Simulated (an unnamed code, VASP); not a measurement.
## Ga2AsP: VASP beside the unnamed code

The input INCAR:

```
SYSTEM = Ga2AsP
ALGO = Normal
EDIFF = 1E-7
ENCUT = 520
GGA = PE
ISIF = 2
ISMEAR = -1
LASPH = .TRUE.
LCHARG = .FALSE.
LREAL = .FALSE.
LWAVE = .FALSE.
NBANDS = 26
NELM = 100
PREC = Accurate
SIGMA = 0.02
```

KPOINTS

```
k-points
0
G
  8 8 8
  0 0 0
```

Contents of POSCAR:

```
Ga2AsP
1.0
    1.9396278215      1.0906327439      6.4199613466
   -1.9902243180      1.1782684466      6.4199613466
    0.0505964966     -2.2689011906      6.4199613466
P As Ga
1 1 2
Direct
   -0.0029135954      0.0026896521      0.0000969734
    0.4960900277      0.5039001911      0.5004393478
    0.6306887454      0.6243993629      0.6270418918
    0.1261348223      0.1190107939      0.1224217870
```

Input for the unnamed code:

```yaml
crystal:
  lattice:
    - [1.9396278215, 1.0906327439, 6.4199613466]
    - [-1.990224318, 1.1782684466, 6.4199613466]
    - [0.0505964966, -2.2689011906, 6.4199613466]
  atoms:
    - { symbol: P, position: [-0.0029135954, 0.0026896521, 9.69734e-05] }
    - { symbol: As, position: [0.4960900277, 0.5039001911, 0.5004393478] }
    - { symbol: Ga, position: [0.6306887454, 0.6243993629, 0.6270418918] }
    - { symbol: Ga, position: [0.1261348223, 0.1190107939, 0.122421787] }
kpoints:
  mp_grid: { grid: [8, 8, 8] }
  band_path:
    path:
      - [0.0, 0.0, 0.0]
      - [-0.5, -0.5, -0.5]
      - [-0.5, -0.1874835203, -0.8125164797]
      - [-0.1874835203, 0.1874835203, -0.5]
      - [0.0, 0.0, -0.5]
      - [0.0, 0.3437417602, -0.3437417602]
      - [-0.3437417602, 0.0, -0.6562582398]
      - [-0.5, 0.0, -0.5]
    npoints: 1
hamiltonian:
  xc: pbe
scf:
  occupations: { method: fermi_dirac, width: 0.02 }
  n_extra_bands: 5
output:
  forces: true
  stress: true
  eigenvalues: true
```

Change from the starting cell: shear_xy strain -4.5%.

Alike in both runs: task single point; functional PBE; k mesh 8 × 8 × 8; occupations fermi-dirac, width 0.02 eV; no spin polarisation.

|  | VASP | unnamed code |
| --- | --- | --- |
| version | VASP 6.6.1 | unnamed code |
| potentials or method | VASP PAW PBE potentials, release 64 (P, As, Ga_d) | plane waves, PAW |
| plane-wave cutoff (eV) | 520 | 420 |
| valence electrons in the cell | 36 | 46 |

|  | VASP | unnamed code | unnamed code less VASP |
| --- | --- | --- | --- |
| gap on the k mesh at the Fermi level (eV) | 0.77 | 0.78 | +0.005 |
| pressure (GPa) | 2.8 | 2.7 | -0.09 |
| traceless stress, the component that is largest in VASP (GPa) | 2.34 | 2.34 | +0.003 |
| rms of the force components (eV/Å) | 0.029 | 0.024 | -0.0047 |

Atom by atom the forces differ by 0.006 eV/Å (rms over components). The functional is the same, so the differences come from potentials, cutoffs and numerics. VASP's potentials hold 36 valence electrons a cell and the unnamed code's 46, so a difference there can come from the potentials and not from the codes.
